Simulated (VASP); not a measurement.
# Zr5N2 (P-3m1) in VASP: notebook, part 2 of 2

VASP 6.6.1. The steps go on from the part before.

## (3) Relaxation of cell and atoms, PBE

INCAR reads:

```
  PREC = Accurate
  ENCUT = 600
  EDIFF = 1E-6
  ISMEAR = 0
  SIGMA = 0.2
  LREAL = False
  LASPH = True
  NELM = 80
  ALGO = Normal
  ISIF = 3
  LWAVE = False
  LCHARG = False
  GGA = PE
  IBRION = 2
  NSW = 36
  EDIFFG = -0.08
```

KPOINTS reads:

```
Automatic mesh
0
Gamma
  6 6 2
```

POSCAR reads:

```
Zr5N2
1.0
    3.1800000000      0.0000000000      0.0000000000
   -1.5900000000      2.7539607800      0.0000000000
    0.0000000000      0.0000000000     12.5000000000
Zr N
5 2
Direct
    0.0000000000      0.0000000000      0.0000000000
    0.6666666700      0.3333333300      0.8000000000
    0.3333333300      0.6666666700      0.2000000000
    0.3333333300      0.6666666700      0.6000000000
    0.6666666700      0.3333333300      0.4000000000
    0.3333333300      0.6666666700      0.9000000000
    0.6666666700      0.3333333300      0.1000000000
```

Potentials or basis: VASP PAW PBE potentials, release 64 (Zr_sv, N).

Launch:

```sh
$ cat potpaw_PBE.64/Zr_sv/POTCAR potpaw_PBE.64/N/POTCAR > POTCAR
$ mpirun -np 1 vasp_std > vasp.out
```

OUTCAR:

```text
PREC = Accurate
   ENCUT = 600
   EDIFF = 1E-6
   ISMEAR = 0
   LREAL = False
   LASPH = True
   NELM = 80
   ISIF = 3
   GGA = PE
   IBRION = 2
   NSW = 36
   EDIFFG = -0.08

 ion  position               nearest neighbor table
   1  0.000  0.000  0.000-   6 2.22   7 2.22   6 2.22   7 2.22   7 2.22   6 2.22   2 3.10   3 3.10
                             3 3.10   2 3.10   3 3.10   2 3.10
   2  0.667  0.333  0.800-   6 2.22   6 2.22   6 2.22   4 3.10   4 3.10   1 3.10   1 3.10   1 3.10
                             4 3.10
   3  0.333  0.667  0.200-   7 2.22   7 2.22   7 2.22   5 3.10   5 3.10   1 3.10   1 3.10   1 3.10
                             5 3.10
   4  0.333  0.667  0.600-   2 3.10   5 3.10   2 3.10   5 3.10   2 3.10   5 3.10
   5  0.667  0.333  0.400-   3 3.10   4 3.10   3 3.10   4 3.10   3 3.10   4 3.10
   6  0.333  0.667  0.900-   2 2.22   1 2.22   2 2.22   1 2.22   1 2.22   2 2.22
   7  0.667  0.333  0.100-   3 2.22   1 2.22   3 2.22   1 2.22   1 2.22   3 2.22

  LATTYP: Found a hexagonal cell.
 ALAT       =     3.1800000000
 C/A-ratio  =     3.9308176101

  Lattice vectors:

 A1 = (   3.1800000000,   0.0000000000,   0.0000000000)
 A2 = (  -1.5900000000,   2.7539607800,   0.0000000000)
 A3 = (   0.0000000000,   0.0000000000,  12.5000000000)

Analysis of symmetry for initial positions (statically):
=====================================================================
 Subroutine PRICEL returns:
 Original cell was already a primitive cell.

 Routine SETGRP: Setting up the symmetry group for a
 hexagonal supercell.

 Subroutine GETGRP returns: Found 12 space group operations
 (whereof 12 operations were pure point group operations)
 out of a pool of 24 trial point group operations.

The static configuration has the point symmetry D_3d.

Analysis of symmetry for dynamics (positions and initial velocities):
=====================================================================
 Subroutine PRICEL returns:
 Original cell was already a primitive cell.

 Routine SETGRP: Setting up the symmetry group for a
 hexagonal supercell.

 Subroutine GETGRP returns: Found 12 space group operations
 (whereof 12 operations were pure point group operations)
 out of a pool of 24 trial point group operations.

The dynamic configuration has the point symmetry D_3d.

 Subroutine INISYM returns: Found 12 space group operations
 (whereof 12 operations are pure point group operations),
 and found     1 'primitive' translations

----------------------------------------------------------------------------------------

                                     Primitive cell

  volume of cell :     109.4699

  direct lattice vectors                    reciprocal lattice vectors
     3.180000000  0.000000000  0.000000000     0.314465409  0.181556689  0.000000000
    -1.590000000  2.753960780  0.000000000     0.000000000  0.363113377  0.000000000
     0.000000000  0.000000000 12.500000000     0.000000000  0.000000000  0.080000000

  length of vectors
     3.180000000  3.179999997 12.500000000     0.363113377  0.363113377  0.080000000

  position of ions in fractional coordinates (direct lattice)
     0.000000000  0.000000000  0.000000000
     0.666666670  0.333333330  0.800000000
     0.333333330  0.666666670  0.200000000
     0.333333330  0.666666670  0.600000000
     0.666666670  0.333333330  0.400000000
     0.333333330  0.666666670  0.900000000
     0.666666670  0.333333330  0.100000000

  ion indices of the primitive-cell ions
   primitive index   ion index
                 1           1
                 2           2
                 3           3
                 4           4
                 5           5
                 6           6
                 7           7

----------------------------------------------------------------------------------------

 KPOINTS: Automatic mesh

Automatic generation of k-mesh.
 Grid dimensions read from file:
 generate k-points for:    6    6    2

 Generating k-lattice:

  Cartesian coordinates                     Fractional coordinates (reciprocal lattice)
     0.052410901  0.030259448  0.000000000     0.166666667  0.000000000  0.000000000
     0.000000000  0.060518896  0.000000000     0.000000000  0.166666667  0.000000000
     0.000000000  0.000000000  0.040000000     0.000000000  0.000000000  0.500000000

  Length of vectors
     0.060518896  0.060518896  0.040000000

  Shift w.r.t. Gamma in fractional coordinates (k-lattice)
     0.000000000  0.000000000  0.000000000

 Subroutine IBZKPT returns following result:
 ===========================================

 Found     14 irreducible k-points:

 Following reciprocal coordinates:
            Coordinates               Weight
  0.000000  0.000000  0.000000      1.000000
  0.166667 -0.000000  0.000000      6.000000
  0.333333  0.000000  0.000000      6.000000
  0.500000 -0.000000  0.000000      3.000000
  0.166667  0.166667  0.000000      6.000000
  0.333333  0.166667  0.000000     12.000000
  0.333333  0.333333  0.000000      2.000000
  0.000000  0.000000  0.500000      1.000000
  0.166667 -0.000000  0.500000      6.000000
  0.333333  0.000000  0.500000      6.000000
  0.500000 -0.000000  0.500000      3.000000
  0.166667  0.166667  0.500000      6.000000
  0.333333  0.166667  0.500000     12.000000
  0.333333  0.333333  0.500000      2.000000
   k-points           NKPTS =     14   k-points in BZ     NKDIM =     14   number of bands    NBANDS=     42
   number of dos      NEDOS =    301   number of ions     NIONS =      7
   total plane-waves  NPLWV =  78400
   dimension x,y,z NGX =    28 NGY =   28 NGZ =  100
   dimension x,y,z NGXF=    56 NGYF=   56 NGZF=  200
   ions per type =               5   2
   NGX,Y,Z   is equivalent  to a cutoff of  14.64, 14.64, 13.30 a.u.
   NGXF,Y,Z  is equivalent  to a cutoff of  29.28, 29.28, 26.60 a.u.
 SYSTEM =  unknown system
   PREC   = accura    normal or accurate (medium, high low for compatibility)
   ISTART =      0    job   : 0-new  1-cont  2-samecut
   ICHARG =      2    charge: 1-file 2-atom 10-const
   ISPIN  =      1    spin polarized calculation?
   LNONCOLLINEAR =      F non collinear calculations
   LSORBIT =      F    spin-orbit coupling
   LASPH  =      T    aspherical Exc in radial PAW
   ENCUT  =  600.0 eV  44.10 Ry    6.64 a.u.   6.35  6.35 24.97*2*pi/ulx,y,z
   NELM   =     80;   NELMIN=  2; NELMDL= -5     # of ELM steps
   EDIFF  = 0.1E-05   stopping-criterion for ELM
   LREAL  =      F    real-space projection
   EDIFFG = -.8E-01   stopping-criterion for IOM
   NSW    =     36    number of steps for IOM
   IBRION =      2    ionic relax: 0-MD 1-quasi-New 2-CG
   NFREE  =      1    steps in history (QN), initial steepest desc. (CG)
   ISIF   =      3    stress and relaxation
   ISYM   =      2    0-nonsym 1-usesym 2-fastsym
   POTIM  = 0.5000    time-step for ionic-motion
   TEBEG  =    0.0;   TEEND  =   0.0 temperature during run
   PSTRESS=    0.0 pullay stress
   NELECT =      70.0000    total number of electrons
   NUPDOWN=      -1.0000    fix difference up-down
   EMIN   =  10.00;   EMAX   =-10.00  energy-range for DOS
   EFERMI =   0.00;   METHOD = LEGACY
   ISMEAR =     0;   SIGMA  =   0.20  broadening in eV -4-tet -1-fermi 0-gaus
   EFERMI_NEDOS =   21; number of points for ismear=-14 and -15
   IALGO  =     38    algorithm
   IMIX   =      4    mixing-type and parameters
     AMIX     =   0.40;   BMIX     =  1.00
     AMIX_MAG =   1.60;   BMIX_MAG =  1.00
  volume/ion in A,a.u.               =      15.64       105.53
  Fermi-wavevector in a.u.,A,eV,Ry     =   1.410401  2.665271 27.065123  1.989230
  Thomas-Fermi vector in A             =   2.532358
   LORBIT       =      0    0 simple, 1 ext, 2 COOP (PROOUT), +10 PAW based schemes
   GGA     = PE    functional components
   LHFCALC =     F    Hartree Fock is set to
   AEXX    =    0.0000 exact exchange contribution
   IVDW    =     0    specifies the selected vdW correction
   LEPSILON=     F    determine dielectric tensor
   LRPA    =     F    only Hartree local field effects (RPA)
 conjugate gradient relaxation of ions
 non-spin polarized calculation
 Gauss-broadening in eV      SIGMA  =   0.20
  energy-cutoff  :      600.00
  volume of cell :      109.47
 maximum number of plane-waves:      3673
 NGX is ok and might be reduce to    28

--------------------------------------- Ionic step        1  -------------------------------------------

 number of electron      70.0000001 magnetization

 Free energy of the ion-electron system (eV)
  ---------------------------------------------------
  ext. energy  EPLUGINS =         0.00000000
  ---------------------------------------------------
  free energy    TOTEN  =       -65.66373660 eV

  energy without entropy =      -65.54374344  energy(sigma->0) =      -65.60374002

 E-fermi :  10.9932     XC(G=0): -12.0293

 val. band max:       10.9438053567   @ k =   0.1667   0.1667   0.0000
 cond. band min:      11.0071853845   @ k =   0.0000   0.0000   0.0000
 fundamental gap:      0.0633800278
 Fermi energy:        10.9932182733

 k-point     1 :       0.0000    0.0000    0.0000
  band No.  band energies     occupation
      1     -38.2008      2.00000
      2     -37.7052      2.00000
      3     -37.6991      2.00000
      4     -37.5586      2.00000
      5     -37.4638      2.00000
      6     -16.9974      2.00000
[... 862 lines left out ...]
  energy  without entropy=      -66.1622474011  energy(sigma->0) =      -66.22175671

--------------------------------------- Ionic step        7  -------------------------------------------

 number of electron      69.9999998 magnetization

 Free energy of the ion-electron system (eV)
  ---------------------------------------------------
  ext. energy  EPLUGINS =         0.00000000
  ---------------------------------------------------
  free energy    TOTEN  =       -66.28238653 eV

  energy without entropy =      -66.16353586  energy(sigma->0) =      -66.22296120

 E-fermi :   9.9023     XC(G=0): -11.5987

 val. band max:        9.8869742502   @ k =   0.0000   0.0000   0.5000
 cond. band min:       9.9048525340   @ k =   0.3333   0.3333   0.5000
 fundamental gap:      0.0178782838
 Fermi energy:         9.9022815417

 k-point     1 :       0.0000    0.0000    0.0000
  band No.  band energies     occupation
      1     -39.5574      2.00000
      2     -39.0245      2.00000
      3     -39.0211      2.00000
      4     -38.8552      2.00000
      5     -38.7802      2.00000
      6     -18.0390      2.00000
[... 653 lines left out ...]
  FREE ENERGIE OF THE ION-ELECTRON SYSTEM (eV)
  ---------------------------------------------------
  free  energy   TOTEN  =       -66.2823865343 eV

  energy  without entropy=      -66.1635358620  energy(sigma->0) =      -66.22296120

 reached required accuracy - stopping structural energy minimisation
```

It took 5.3 min on 1 thread of Intel Xeon 6975P-C (Granite Rapids), shared host; peak memory 0.3 GiB.

What came out:

```
Free energy                           : -66.2824 eV
Relaxed volume                        : 17.09 Å³/atom
Relaxed cell                          : a = 3.228 Å, b = 3.228 Å, c = 13.256 Å, α = 90.00°, β = 90.00°, γ = 120.00°
Space group after relaxing (to 0.1 Å) : P-3m1 (No. 164)
Energy gained by relaxing             : 88.4 meV/atom
Ionic steps                           : 7
Pressure after relaxing               : 0.1 GPa
Largest force after relaxing          : 0.055 eV/Å
Band gap on the k mesh                : zero (bands 35 and 36 overlap by 0.34 eV)
```

Forces in eV/Å, atoms in the order of the input:
```
Zr   0.000  0.000  0.000
Zr   0.000  0.000  0.034
Zr   0.000  0.000 -0.034
Zr   0.000  0.000 -0.005
Zr   0.000  0.000  0.005
N    0.000  0.000  0.055
N    0.000  0.000 -0.055
```

The path:
```tsv
step	energy change (eV)	largest force (eV/Å)	pressure (GPa)	volume (Å³)
1	0.0000	0.8154	17.04	109.47
2	0.5087	1.0440	-16.90	137.92
3	-0.5757	0.3260	-1.11	120.53
4	-0.5765	0.3341	-0.61	120.15
5	-0.6149	0.1031	-0.18	119.80
6	-0.6175	0.1092	-0.02	119.67
7	-0.6186	0.0549	0.11	119.62
```

Final structure:
```xyz
7
Lattice="3.2280 0.0000 0.0000 -1.6140 2.7955 0.0000 0.0000 0.0000 13.2562" Properties=species:S:1:pos:R:3 pbc="T T T"
Zr    3.2280    0.0000   13.2562
Zr    1.6140    0.9318   10.5961
Zr    0.0000    1.8637    2.6601
Zr    0.0000    1.8637    7.9179
Zr    1.6140    0.9318    5.3383
N     0.0000    1.8637   11.9389
N     1.6140    0.9318    1.3173
```

Caveat: the k points lie up to 0.37 Å⁻¹ apart in the final cell; the relaxation stopped at a loose force limit of 0.08 eV/Å, so its end isn't a converged minimum.

The gap in the log of VASP goes by the Fermi energy; the results here count the filled bands.